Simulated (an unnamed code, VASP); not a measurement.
BeS in VASP and in the unnamed code

POSCAR

```
BeS
1.0
    2.9413850405      0.0000000000      0.0000000000
    0.0000000000      2.9413850405      0.0000000000
    0.0000000000      0.0000000000      2.9413850405
Be S
1 1
Direct
    0.0000000000      0.0000000000      0.0000000000
    0.5000000000      0.5000000000      0.5000000000
```

File INCAR.step1:

```
PREC = Accurate
ENCUT = 520
EDIFF = 1E-5
ISMEAR = 1
SIGMA = 0.05
LREAL = False
LASPH = True
NELM = 120
ALGO = Normal
ISIF = 2
LWAVE = True
LCHARG = False
NBANDS = 11
GGA = PE
GGA_COMPAT = False
```

The input INCAR.step2:

```
PREC = Accurate
ENCUT = 520
EDIFF = 1E-6
ISMEAR = 1
SIGMA = 0.05
LREAL = False
LASPH = True
NELM = 120
ALGO = Normal
ISIF = 2
LWAVE = False
LCHARG = False
GGA = PE
LHFCALC = True
HFSCREEN = 0.2079
PRECFOCK = Normal
NBANDS = 11
ISTART = 1
GGA_COMPAT = False
```

The input KPOINTS:

```
regular mesh
0
Gamma
  4 4 4
```

Input for the unnamed code:

```yaml
crystal:
  lattice:
    - [2.9413850405, 0.0, 0.0]
    - [0.0, 2.9413850405, 0.0]
    - [0.0, 0.0, 2.9413850405]
  atoms:
    - { symbol: Be, position: [0.0, 0.0, 0.0] }
    - { symbol: S, position: [0.5, 0.5, 0.5] }
kpoints:
  mp_grid: { grid: [4, 4, 4] }
hamiltonian:
  xc: hse06
scf:
  occupations: { method: methfessel_paxton, width: 0.05 }
  n_extra_bands: 4
output:
  forces: true
  stress: true
  eigenvalues: true
```

Alike in both runs: task single point; functional HSE06; k mesh 4 × 4 × 4; occupations methfessel-paxton of order 1, width 0.05 eV; no spin polarisation.

```csv
,VASP,unnamed code
version,VASP 6.6.1,unnamed code
potentials or method,"VASP PAW PBE potentials, release 64 (Be, S)",plane waves
plane-wave cutoff (eV),520,420
valence electrons in the cell,8,8
```

```csv
,VASP,unnamed code,unnamed code less VASP
pressure (GPa),-3.7,-3.3,+0.37
```

The unnamed code's warnings: filled band counts differ across k points, stress exchange threshold loose, stress scf threshold loose.

The k mesh is coarse, so the values compare programs but aren't converged.

Time and hardware:

- unnamed code: 2 s of wall time on 4 threads of an Arm Neoverse V2, started by `dft run input.yaml --threads 4 --pin off --max-ram 3686MiB --backend cpu --events-out ev --progress --plain --runs-dir out`.

Each time is that of a single run on a host shared with other jobs, which can slow it. A time includes anything else that the run computed. The unnamed code was a development build.
